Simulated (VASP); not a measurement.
**Ti2Cd: single point with LDA**

The system is Ti2Cd.

```
CELL_PARAMETERS angstrom
-1.41817 1.41817 6.71000
1.41817 -1.41817 6.71000
1.41817 1.41817 -6.71000
ATOMIC_POSITIONS crystal
Ti 0.32400 0.32400 0.00000
Ti 0.67600 0.67600 0.00000
Cd 0.00000 0.00000 0.00000
```

This cell differs from its parent crystal: equal xx and yy strain of -1 %.

- Program: VASP 6.6.1
- Task: single point
- Functional: LDA
- Potentials or basis: VASP PAW LDA potentials, release 64 (Ti_sv, Cd)
- Cutoff: 520 eV
- k mesh: 16 × 16 × 16
- Occupations: fermi-dirac, width 0.08 eV
- Spin: no spin polarisation

```json
{
 "Pressure": "-6.0 GPa",
 "Largest force": "0.229 eV/Å",
 "Band gap on the k mesh": "zero (bands 18 and 19 overlap by 0.65 eV)"
}
```

Forces on the atoms (eV/Å):
```
Ti   0.000  0.000 -0.229
Ti   0.000  0.000  0.229
Cd   0.000  0.000  0.000
```

Stress tensor (GPa, compression positive):
```
-5.84  0.00  0.00
 0.00 -5.84  0.00
 0.00  0.00 -6.34
```

Levels at points of the mesh, in eV from the Fermi level:
```csv
k point,band 16,band 17,band 18,band 19,band 20,band 21
"(0.00, 0.00, 0.00)",-3.18,-1.43,-0.74,-0.02,1.46,1.46
"(0.50, 0.00, 0.00)",-1.59,-1.38,-0.45,0.29,0.34,1.23
"(0.50, 0.50, 0.00)",-1.41,-0.97,0.00,1.71,1.89,2.17
"(0.50, 0.50, 0.50)",-2.04,-1.41,-0.04,0.11,1.37,1.37
```

It took 17 min on 1 thread of Intel(R) Xeon(R) 6975P-C (Granite Rapids), with other jobs on the host, peak memory 0.64 GiB.

Caveat: the cell differs from its parent crystal (equal xx and yy strain of -1 %); the cell stands under tension.
